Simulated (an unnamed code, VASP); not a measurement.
## CdTe in VASP and in the unnamed code

The input INCAR:

```
PREC = Accurate ; ENCUT = 520
EDIFF = 1E-6 ; ISMEAR = -1
SIGMA = 0.05 ; LREAL = False
LASPH = True ; NELM = 80
ALGO = Normal ; ISIF = 2
LWAVE = False ; LCHARG = False
GGA = PE ; NBANDS = 16
```

File KPOINTS:

```
regular mesh
0
Gamma
  7 7 7
```

POSCAR

```
CdTe
1.0
    0.0000000000      3.2050000000      3.2050000000
    3.2050000000      0.0000000000      3.2050000000
    3.2050000000      3.2050000000      0.0000000000
Te Cd
1 1
Direct
    0.7430070000      0.7410670000      0.7510590000
    0.0049460000      0.0017800000     -0.0076110000
```

input.yaml

```yaml
crystal:
  lattice:
    - [0.0, 3.205, 3.205]
    - [3.205, 0.0, 3.205]
    - [3.205, 3.205, 0.0]
  atoms:
    - { symbol: Te, position: [0.743007, 0.741067, 0.751059] }
    - { symbol: Cd, position: [0.004946, 0.00178, -0.007611] }
kpoints:
  mp_grid: { grid: [7, 7, 7] }
scf:
  occupations: { method: fermi_dirac, width: 0.05 }
hamiltonian:
  xc: pbe
  pseudopotentials: { kind: all_electron, lapw: { basis_error: 0.001 } }
output:
  forces: true
  stress: true
  eigenvalues: true
  populations: true
```

Change from the starting cell: atoms moved at random, drawn with an rms of 0.05 Å.

Alike in both runs: task single point; functional PBE; k mesh 7 × 7 × 7; occupations fermi-dirac, width 0.05 eV; no spin polarisation.

|  | VASP | unnamed code |
| --- | --- | --- |
| version | VASP 6.6.1 | unnamed code |
| potentials or method | VASP PAW PBE potentials, release 64 (Te, Cd), cutoff 520 eV | all-electron LAPW, scalar-relativistic |

VASP gave:

- gap on the k mesh at the Fermi level (eV): 0.83
- least direct gap on the mesh (eV): 0.83
- pressure (GPa): 4.5
- traceless stress, the component that is largest in VASP (GPa): -1.40
- rms of the force components (eV/Å): 0.224

Problem. Estimate the unnamed code's values.

Solution. gap on the k mesh at the Fermi level (eV): 0.83; least direct gap on the mesh (eV): 0.83; pressure (GPa): 4.4; traceless stress, the component that is largest in VASP (GPa): -1.38; rms of the force components (eV/Å): 0.220.

Atom by atom the forces differ by 0.003 eV/Å (rms over components). The unnamed code ran all-electron here, and VASP with PAW potentials.

Neither program's run includes spin-orbit coupling.

Cost of the runs:

- unnamed code: 97 s of wall time on 1 thread of an Intel Xeon Platinum 8259CL (Skylake/Cascade Lake), started by `dft run input.yaml --threads 1 --pin off --max-ram 2560MiB --backend cpu --events-out ev --progress --plain --runs-dir out`.

Each run was timed once on a shared host, so it is rough. A time includes anything else that the run computed. The unnamed code was a development build. These times show the scale of the cost.
